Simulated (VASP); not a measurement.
# GaAs (F-43m) in VASP: a series of runs, part 2 of 2

VASP 6.6.1. Earlier steps stand in the parts before.

## 3. Elastic constants, PBEsol

This run uses another cell than the first one, of 22.33 Å³/atom.

INCAR reads:

```
ALGO = Normal ; EDIFF = 1E-8
ENCUT = 600 ; GGA = PS
IBRION = 6 ; ISIF = 3
ISMEAR = 0 ; LASPH = T
LCHARG = T ; LREAL = F
LWAVE = F ; NELM = 60
NFREE = 2 ; NSW = 1
POTIM = 0.015 ; PREC = Accurate
SIGMA = 0.01
```

KPOINTS reads:

```
k-points
0
Gamma
  8 8 8
```

POSCAR reads:

```
GaAs
1.0
    0.0000000000      2.8161400502      2.8161400502
    2.8161400502      0.0000000000      2.8161400502
    2.8161400502      2.8161400502      0.0000000000
Ga As
1 1
Direct
    0.0000000000      0.0000000000      0.0000000000
    0.7500000000      0.7500000000      0.7500000000
```

Potentials or basis: VASP PAW PBE potentials, release 64 (Ga_d, As).

Run with:

```
$ cat potpaw_PBE.64/Ga_d/POTCAR potpaw_PBE.64/As/POTCAR > POTCAR
$ mpirun -np 1 vasp_std > vasp.out
```

OUTCAR:

```text
EDIFF = 1E-8
   ENCUT = 600
   GGA = PS
   IBRION = 6
   ISIF = 3
   ISMEAR = 0
   LASPH = T
   LREAL = F
   NELM = 60
   NFREE = 2
   NSW = 1
   POTIM = 0.015
   PREC = Accurate

 ion  position               nearest neighbor table
   1  0.000  0.000  0.000-   2 2.44   2 2.44   2 2.44   2 2.44
   2  0.750  0.750  0.750-   1 2.44   1 2.44   1 2.44   1 2.44

  LATTYP: Found a face centered cubic cell.
 ALAT       =     5.6322801004

  Lattice vectors:

 A1 = (   0.0000000000,   2.8161400502,   2.8161400502)
 A2 = (   2.8161400502,   0.0000000000,   2.8161400502)
 A3 = (   2.8161400502,   2.8161400502,   0.0000000000)

Analysis of symmetry for initial positions (statically):
=====================================================================
[... 806 lines left out ...]
  x     0.00000     0.00000     0.00000     0.00000    -7.78009     0.00000
  y    -0.00000     0.00000    -0.00000     0.00000     0.00000    -7.78009
  z     0.00000     0.00000     0.00000    -7.78009     0.00000     0.00000

 INTERNAL STRAIN TENSOR FOR ION    2 for displacements in x,y,z  (eV/Angst):
          X           Y           Z          XY          YZ          ZX
  --------------------------------------------------------------------------------
  x    -0.00000    -0.00000    -0.00000     0.00000     7.77022     0.00000
  y    -0.00000    -0.00000    -0.00000     0.00000     0.00000     7.77022
  z    -0.00000    -0.00000    -0.00000     7.77022     0.00000     0.00000

 Eigenvectors and eigenvalues of the dynamical matrix
 ----------------------------------------------------

   1 f  =    8.043325 THz    50.537703 2PiTHz  268.296450 cm-1    33.264505 meV
             X         Y         Z           dx          dy          dz
      0.000000  0.000000  0.000000     0.000000    0.720156    0.000000
      4.224210  4.224210  4.224210     0.000000   -0.693812    0.000000
[... 21 lines left out ...]
   6 f/i=    0.005256 THz     0.033023 2PiTHz    0.175312 cm-1     0.021736 meV
             X         Y         Z           dx          dy          dz
      0.000000  0.000000  0.000000     0.000000    0.000000   -0.693812
      4.224210  4.224210  4.224210     0.000000    0.000000   -0.720156

--------------------------------------------------------------------------------------------------------

 ELASTIC MODULI CONTR FROM IONIC RELAXATION (kBar)
 Direction    XX          YY          ZZ          XY          YZ          ZX
 --------------------------------------------------------------------------------
 XX          -0.0000     -0.0000     -0.0000      0.0000      0.0000      0.0000
 YY          -0.0000     -0.0000     -0.0000      0.0000      0.0000      0.0000
 ZZ          -0.0000     -0.0000     -0.0000      0.0000      0.0000      0.0000
 XY           0.0000      0.0000      0.0000   -226.8322      0.0000      0.0000
 YZ           0.0000      0.0000      0.0000      0.0000   -226.8322      0.0000
 ZX           0.0000      0.0000      0.0000      0.0000      0.0000   -226.8322
 --------------------------------------------------------------------------------

 TOTAL ELASTIC MODULI (kBar)
 Direction    XX          YY          ZZ          XY          YZ          ZX
 --------------------------------------------------------------------------------
 XX        1141.8218    534.7447    534.7447      0.0000      0.0000      0.0000
 YY         534.7447   1141.8218    534.7447      0.0000      0.0000      0.0000
 ZZ         534.7447    534.7447   1141.8218      0.0000      0.0000      0.0000
 XY           0.0000      0.0000      0.0000    563.1567     -0.0000      0.0000
 YZ           0.0000      0.0000      0.0000     -0.0000    563.1567      0.0000
 ZX           0.0000      0.0000      0.0000      0.0000      0.0000    563.1567
 --------------------------------------------------------------------------------
```

OSZICAR:

```text
N       E                     dE             d eps       ncg     rms          rms(c)
DAV:   1     0.847883478096E+02    0.84788E+02   -0.10047E+04   762   0.211E+03
DAV:   2    -0.229187397202E+01   -0.87080E+02   -0.83770E+02   834   0.349E+02
[... 202 lines left out ...]
DAV:   2    -0.908374317618E+01   -0.90248E-03   -0.11294E-02  3108   0.767E-01    0.667E-02
DAV:   3    -0.908367023616E+01    0.72940E-04   -0.17632E-04  2749   0.162E-01    0.227E-02
DAV:   4    -0.908366506882E+01    0.51673E-05   -0.29180E-05  3200   0.628E-02    0.458E-03
DAV:   5    -0.908366534611E+01   -0.27728E-06   -0.43895E-06  2630   0.228E-02    0.810E-04
DAV:   6    -0.908366537433E+01   -0.28226E-07   -0.17665E-07  3118   0.465E-03    0.429E-04
DAV:   7    -0.908366537760E+01   -0.32665E-08   -0.11946E-08  1851   0.110E-03
  17 F= -.90836654E+01 E0= -.90836654E+01  d E =-.618167E-65
```

Run time: 10 min. Hardware: 1 thread of Intel Xeon 6975P-C (Granite Rapids), shared host; peak memory 0.33 GiB.

Results:

- Elastic constants C11, C12, C44: 115, 55, 56 GPa
- Voigt bulk modulus: 75 GPa
- Highest phonon frequency at Γ, LO-TO splitting left out: 268 cm⁻¹

Phonon frequencies in cm⁻¹ (negative: imaginary):
| q point | frequencies |
| --- | --- |
| (0.000, 0.000, 0.000) | 0 0 0 268 268 268 |

Elastic tensor in Voigt notation (GPa, in the Cartesian axes of the cell as first typed):
```
115  55  55   0   0   0
 55 115  55   0   0   0
 55  55 115   0   0   0
  0   0   0  56   0   0
  0   0   0   0  56   0
  0   0   0   0   0  56
```

Clamped-ion elastic tensor (GPa):
```
115  55  55   0   0   0
 55 115  55   0   0   0
 55  55 115   0   0   0
  0   0   0  79   0   0
  0   0   0   0  79   0
  0   0   0   0   0  79
```

On the elastic constants: the cell is under a pressure of 1.2 GPa, the mean of the first three numbers on OUTCAR's first "in kB" line. By convention, VASP's IBRION = 6 tables give the curvature of the energy in logarithmic strain, while the moduli and stability follow from the slopes of stress against strain. In a stressed cell the two differ by the pressure in the nine constants of the upper-left block (C11, C12, …, C33). So 1.2 GPa was added to those nine, and the others, such as C44, are unchanged. That makes C11 115 GPa in place of 114, and the Voigt bulk modulus 75 GPa in place of 74. The table in the OUTCAR excerpt is as VASP printed it.

Caveat: the cell is under stress, which shifts elastic constants; the PAW data sets were made with another functional, which shifts forces and pressure a little.

## 4. Elastic constants, PBEsol

This run uses another cell than the first one, of 22.65 Å³/atom.

INCAR reads:

```
PREC = Accurate ; ENCUT = 600
EDIFF = 1E-8 ; ISMEAR = 0
SIGMA = 0.01 ; LREAL = F
LASPH = T ; NELM = 100
ALGO = Normal ; ISIF = 3
LWAVE = F ; LCHARG = F
GGA = PS ; NBANDS = 16
IBRION = 6 ; NFREE = 2
POTIM = 0.015 ; NSW = 1
```

KPOINTS reads:

```
regular mesh
0
Gamma
  8 8 8
```

POSCAR reads:

```
GaAs
1.0
    0.0000000000      2.8291964418      2.8291964418
    2.8291964418      0.0000000000      2.8291964418
    2.8291964418      2.8291964418      0.0000000000
Ga As
1 1
Direct
    0.0000000000      0.0000000000      0.0000000000
    0.7500000000      0.7500000000      0.7500000000
```

Run with:

```
$ cat potpaw_PBE.64/Ga_d/POTCAR potpaw_PBE.64/As/POTCAR > POTCAR
$ mpirun -np 1 vasp_std > vasp.out
```

Run time: 13 min. Hardware: 1 thread of Intel Xeon 6975P-C (Granite Rapids), shared host; peak memory 0.35 GiB.

Results (log left out):

* Elastic constants C11, C12, C44: 111, 50, 55 GPa
* Voigt bulk modulus: 70 GPa
* Highest phonon frequency at Γ, LO-TO splitting left out: 264 cm⁻¹

Phonon frequencies in cm⁻¹ (negative: imaginary):
| q point | frequencies |
| --- | --- |
| (0.000, 0.000, 0.000) | 0 0 0 264 264 264 |

Elastic tensor in Voigt notation (GPa, in the Cartesian axes of the cell as first typed):
```
111  50  50   0   0   0
 50 111  50   0   0   0
 50  50 111   0   0   0
  0   0   0  55   0   0
  0   0   0   0  55   0
  0   0   0   0   0  55
```

Clamped-ion elastic tensor (GPa):
```
111  50  50   0   0   0
 50 111  50   0   0   0
 50  50 111   0   0   0
  0   0   0  75   0   0
  0   0   0   0  75   0
  0   0   0   0   0  75
```

On the elastic constants: here the cell is under a pressure of 0.15 GPa, so 0.15 GPa was added to the nine constants of the upper-left block (C11, C12, …, C33). That makes C11 111 GPa in place of 110.

Caveat: the PAW data sets were made with another functional, which shifts forces and pressure a little.
